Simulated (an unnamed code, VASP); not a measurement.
CsCl: VASP beside the unnamed code

INCAR

```
PREC     = Accurate       # precision mode
ENCUT    = 500            # plane-wave cutoff, eV
EDIFF    = 1E-6           # SCF threshold, eV
ISMEAR   = 0              # smearing method
SIGMA    = 0.05           # smearing width, eV
LREAL    = False          # projectors in reciprocal space
LASPH    = True           # aspherical terms in the spheres
NELM     = 120            # most SCF steps
ALGO     = Normal         # electronic algorithm
ISIF     = 2              # what is computed and relaxed
LWAVE    = False          # write WAVECAR
LCHARG   = False          # write CHGCAR
GGA      = PS             # functional
NBANDS   = 15             # bands
GGA_COMPAT= False
```

The input KPOINTS:

```
Automatic mesh
0
Gamma
  6 6 6
```

Contents of POSCAR:

```
CsCl
1.0
    0.0000000000      3.7908000000      3.6504000000
    3.7908000000      0.0000000000      3.6504000000
    3.7908000000      3.7908000000      0.0000000000
Cs Cl
1 1
Direct
    0.0000000000      0.0000000000      0.0000000000
    0.5000000000      0.5000000000      0.5000000000
```

Input for the unnamed code:

```yaml
crystal:
  lattice:
    - [0.0, 3.7908, 3.6504]
    - [3.7908, 0.0, 3.6504]
    - [3.7908, 3.7908, 0.0]
  atoms:
    - { symbol: Cs, position: [0.0, 0.0, 0.0] }
    - { symbol: Cl, position: [0.5, 0.5, 0.5] }
basis:
  ecutwfc: 420
kpoints:
  mp_grid: { grid: [6, 6, 6] }
hamiltonian:
  xc: pbesol
scf:
  occupations: { method: gaussian, width: 0.05 }
output:
  forces: true
  stress: true
  eigenvalues: true
```

Change from the starting cell: strain +0.080 along x and y, +0.040 along z, atoms carried along.

Alike in both runs: task single point; functional PBEsol; k mesh 6 × 6 × 6; occupations gaussian, width 0.05 eV; no spin polarisation.

|  | VASP | unnamed code |
| --- | --- | --- |
| version | VASP 6.6.1 | unnamed code |
| potentials or method | VASP PAW PBE potentials, release 64 (Cs_sv, Cl), cutoff 500 eV | scalar-relativistic, plane waves, PAW |
| valence electrons in the cell | 16 | 16 |

The unnamed code gave:

```
gap on the k mesh at the Fermi level (eV)                     : 4.29
least direct gap on the mesh (eV)                             : 4.29
pressure (GPa)                                                : -1.9
traceless stress, the component that is largest in VASP (GPa) : 0.08
```

Estimate VASP's values.

gap on the k mesh at the Fermi level (eV): 4.28; least direct gap on the mesh (eV): 4.28; pressure (GPa): -1.9; traceless stress, the component that is largest in VASP (GPa): 0.08.

VASP's potentials were made for PBE, not for PBEsol. With one functional, cell and mesh, what is left measures potentials, basis and numerics.

Neither program's run includes spin-orbit coupling.
